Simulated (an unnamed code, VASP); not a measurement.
## Two plane-wave programs on Cd

File INCAR:

```
SYSTEM = Cd
  PREC = Accurate
  ENCUT = 600
  EDIFF = 1E-6
  ISMEAR = 1
  SIGMA = 0.1
  LREAL = .False.
  LASPH = .True.
  NELM = 60
  ALGO = Normal
  ISIF = 3
  LWAVE = .False.
  LCHARG = .False.
  GGA = PS
  IVDW = 13
  IBRION = 2
  NSW = 60
  EDIFFG = -0.01
```

KPOINTS

```
regular mesh
0
Gamma
  10 10 10
  0 0 0
```

POSCAR

```
Cd
1.0
   -1.7843220000      1.7843220000      1.7843220000
    1.7843220000     -1.7843220000      1.7843220000
    1.7843220000      1.7843220000     -1.7843220000
Cd
1
Direct
    0.0000000000      0.0000000000      0.0000000000
```

The input input.yaml:

```yaml
crystal:
  lattice:
    - [-1.784322, 1.784322, 1.784322]
    - [1.784322, -1.784322, 1.784322]
    - [1.784322, 1.784322, -1.784322]
  atoms:
    - { symbol: Cd, position: [0.0, 0.0, 0.0] }
hamiltonian:
  xc: pbesol
  pseudopotentials: { kind: paw }
  dispersion: d4
kpoints:
  mp_grid: { grid: [10, 10, 10] }
scf:
  occupations: { method: methfessel_paxton, width: 0.1 }
output:
  forces: true
  stress: true
  write_density: true
  write_potential: true
  elf: true
  volumetric_format: npy
relax:
  f_tol: 0.01
  max_steps: 40
  cell: { stress_tol: 0.05 }
```

Alike in both runs: task relaxation of cell and atoms; functional PBEsol; dispersion D4; k mesh 10 × 10 × 10; occupations methfessel-paxton of order 1, width 0.1 eV; no spin polarisation.

```csv
,VASP,unnamed code
version,VASP 6.6.1,unnamed code
potentials or method,"VASP PAW PBE potentials, release 64 (Cd)",unnamed-code PAW
plane-wave cutoff (eV),600,420
valence electrons in the cell,12,20
```

The unnamed code gave:

* gap on the k mesh at the Fermi level, each at its own relaxed structure (eV): none
* relaxed volume (Å³/atom): 20.60
* relaxed length of the cell vector where the two differ most in proportion (Å): 2.991

Question: Estimate VASP's values.

Answer: gap on the k mesh at the Fermi level, each at its own relaxed structure (eV): none; relaxed volume (Å³/atom): 20.70; relaxed length of the cell vector where the two differ most in proportion (Å): 2.996.

VASP's potentials were made for PBE, not for PBEsol. A gap of «none» marks a metal or a gap that the smearing closes. VASP's potentials hold 12 valence electrons a cell and the unnamed code's 20, so a difference there can come from the potentials and not from the codes.

Noted on the unnamed code's run: the plane-wave basis is chosen anew once the cell has moved, so the energies of steps on either side of that aren't comparable.

Run times:

|  | VASP | unnamed code |
| --- | --- | --- |
| wall time | not given | 4.9 s |
| run on | 1 core | 1 thread |
| processor | Intel Xeon Platinum 8259CL (Skylake/Cascade Lake) | Intel Xeon at 2.3 GHz |
| launch command | `mpirun -np 1 vasp_std > vasp.out` | `dft run input.yaml --threads 1 --pin off --max-ram 3584MiB --backend cpu --events-out ev --progress --plain --runs-dir out` |

Each run was timed once on a shared host, so it is rough. The unnamed code's time covers its whole relaxation, of 5 steps. The unnamed code was a development build. These times show the scale of the cost.
